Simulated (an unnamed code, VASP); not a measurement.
**Two plane-wave programs on SiO2**

```
CELL_PARAMETERS angstrom
4.79422 0.00000 0.00000
-2.39711 4.15191 0.00000
0.00000 0.00000 5.32847
ATOMIC_POSITIONS crystal
O 0.40900 0.29500 0.76700
O 0.70500 0.11400 0.43367
O 0.88600 0.59100 0.10033
O 0.29500 0.40900 0.23300
O 0.11400 0.70500 0.56633
O 0.59100 0.88600 0.89967
Si 0.45600 0.00000 0.66670
Si 0.00000 0.45600 0.33337
Si 0.54400 0.54400 0.00003
```

Alike in both runs: task single point; functional r2SCAN; k mesh 4 × 4 × 4; no spin polarisation.

|  | VASP | unnamed code |
| --- | --- | --- |
| version | VASP 6.6.1 | unnamed code |
| potentials or method | VASP PAW PBE potentials, release 64 (O, Si) | PAW plane waves |
| plane-wave cutoff (eV) | 660 | 500 |
| occupations | fermi-dirac, width 0.1 eV | fermi-dirac |
| valence electrons in the cell | 48 | 48 |

|  | VASP | unnamed code | unnamed code less VASP |
| --- | --- | --- | --- |
| gap on the k mesh at the Fermi level (eV) | 6.77 | 6.76 | -0.006 |
| pressure (GPa) | -0.7 | -0.6 | +0.06 |
| traceless stress, the component that is largest in VASP (GPa) | 1.67 | 1.61 | -0.065 |
| rms of the force components (eV/Å) | 0.327 | 0.320 | -0.0070 |

VASP's potentials were made for PBE, not for r2SCAN. Atom by atom the forces differ by 0.011 eV/Å (rms over components). The unnamed code's warnings: structure snapped to symmetry.

Run times:

- unnamed code: 5.6 s of wall time on 1 thread of an Intel Xeon 6975P-C (Granite Rapids), started by `dft run input.yaml --threads 1 --pin off --max-ram 2560MiB --backend cpu --events-out ev --progress --plain --runs-dir out`.

Each time is that of a single run on a host shared with other jobs, which can slow it. A run may also have computed things that aren't shown. The unnamed code was a development build. These times show the scale of the cost.
